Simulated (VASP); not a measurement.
A run of VASP 6.6.1 is set up as follows.

INCAR

```
SYSTEM = Nb
PREC     = Accurate       ! precision mode
ENCUT    = 500            ! plane-wave cutoff, eV
EDIFF    = 1E-6           ! SCF threshold, eV
ISMEAR   = 0              ! smearing method
SIGMA    = 0.1            ! smearing width, eV
LREAL    = .FALSE.        ! projectors in reciprocal space
LASPH    = .TRUE.         ! aspherical terms in the spheres
NELM     = 120            ! most SCF steps
ALGO     = Normal         ! electronic algorithm
ISIF     = 2              ! what is computed and relaxed
LWAVE    = .FALSE.        ! write WAVECAR
LCHARG   = .FALSE.        ! write CHGCAR
GGA      = PE             ! functional
NBANDS   = 12             ! bands
GGA_COMPAT= .FALSE.
```

KPOINTS

```
Automatic mesh
0
G
  18 18 18
  0 0 0
```

Contents of POSCAR:

```
Nb
1.0
   -1.6555580245      1.6555580245      1.6555580245
    1.6555580245     -1.6555580245      1.6555580245
    1.6555580245      1.6555580245     -1.6555580245
Nb
1
Direct
    0.0000000000      0.0000000000      0.0000000000
```

Potentials or basis: VASP PAW PBE potentials, release 64 (Nb_sv).

The run is started by

```bash
$ cat potpaw_PBE.64/Nb_sv/POTCAR > POTCAR
$ mpirun -np 1 vasp_std > vasp.out
```

(1) Estimate the band gap on the k mesh.

(2) Predict the pressure.

## Answers

(1) zero (an odd number of electrons rules out a gap without spin polarisation).

(2) -0.4 GPa.

The PBE single point behind this took 36 s on one MPI rank of Intel Xeon 8481C. The host was shared with other jobs.
